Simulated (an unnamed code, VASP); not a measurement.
**Lu4ZrO in VASP and in the unnamed code**

INCAR

```
SYSTEM = Lu4ZrO
  PREC = Accurate
  ENCUT = 600
  EDIFF = 1E-6
  ISMEAR = 0
  SIGMA = 0.1
  LREAL = .FALSE.
  LASPH = .TRUE.
  NELM = 100
  ALGO = Normal
  ISIF = 3
  LWAVE = .FALSE.
  LCHARG = .FALSE.
  GGA = PE
  IBRION = 2
  NSW = 90
  EDIFFG = -0.04
```

The input KPOINTS:

```
Automatic mesh
0
G
  4 4 4
  0 0 0
```

File POSCAR:

```
Lu4ZrO
1.0
   -2.8917594600      2.8917594600      3.8906705300
    2.8917594600     -2.8917594600      3.8906705300
    2.8917594600      2.8917594600     -3.8906705300
Lu Zr O
4 1 1
Direct
    0.5000000000      0.5000000000      0.5000000000
    0.0000000000      0.0000000000      0.5000000000
    0.5000000000      0.0000000000      0.0000000000
    0.0000000000      0.5000000000      0.0000000000
    0.5000000000      0.5000000000      0.0000000000
    0.0000000000      0.0000000000      0.0000000000
```

Input for the unnamed code:

```yaml
crystal:
  lattice:
    - [-2.89175946, 2.89175946, 3.89067053]
    - [2.89175946, -2.89175946, 3.89067053]
    - [2.89175946, 2.89175946, -3.89067053]
  atoms:
    - { symbol: Lu, position: [0.5, 0.5, 0.5] }
    - { symbol: Lu, position: [0.0, 0.0, 0.5] }
    - { symbol: Lu, position: [0.5, 0.0, 0.0] }
    - { symbol: Lu, position: [0.0, 0.5, 0.0] }
    - { symbol: Zr, position: [0.5, 0.5, 0.0] }
    - { symbol: O, position: [0.0, 0.0, 0.0] }
basis:
  ecutwfc: 420
kpoints:
  mp_grid: { grid: [4, 4, 4] }
hamiltonian:
  xc: pbe
scf:
  occupations: { method: gaussian, width: 0.1 }
  lower_state_search: "off"
output:
  forces: true
  stress: true
  eigenvalues: true
relax:
  adjacent_minimum: "off"
  f_tol: 0.04
  max_steps: 70
  cell: { stress_tol: 0.4 }
```

Alike in both runs: task relaxation of cell and atoms; functional PBE; k mesh 4 × 4 × 4; occupations gaussian, width 0.1 eV; no spin polarisation.

|  | VASP | unnamed code |
| --- | --- | --- |
| version | VASP 6.6.1 | unnamed code |
| potentials or method | VASP PAW PBE potentials, release 64 (Lu, Zr_sv, O), cutoff 600 eV | scalar-relativistic, plane waves, PAW |
| valence electrons in the cell | 118 | 118 |

VASP gave:

- gap on the k mesh at the Fermi level, each at its own relaxed structure (eV): none
- relaxed volume (Å³/atom): 25.85
- relaxed cell length with the largest relative difference (Å): 5.866

What did the unnamed code give for the same quantities?

gap on the k mesh at the Fermi level, each at its own relaxed structure (eV): none; relaxed volume (Å³/atom): 25.81; relaxed cell length with the largest relative difference (Å): 5.863.

A gap of «none» marks a metal or a gap that the smearing closes.

The k mesh is coarse, so the values compare programs but aren't converged. Neither program's run includes spin-orbit coupling. Noted on VASP's run: the volume moved by over 15 %.

Time and hardware:

|  | VASP | unnamed code |
| --- | --- | --- |
| wall time | not given | 123 s |
| run on | 1 core | 1 thread |
| processor | Intel Xeon Platinum 8488C (Sapphire Rapids) | Arm Neoverse V1 |
| launch command | `mpirun -np 1 vasp_std > vasp.out` | `dft run input.yaml --threads 1 --pin off --max-ram 2560MiB --backend cpu --events-out ev --progress --plain --runs-dir out` |

Each run was timed once on a shared host, so it is rough. The unnamed code's time covers its whole relaxation, of 9 steps. The unnamed code was a development build.
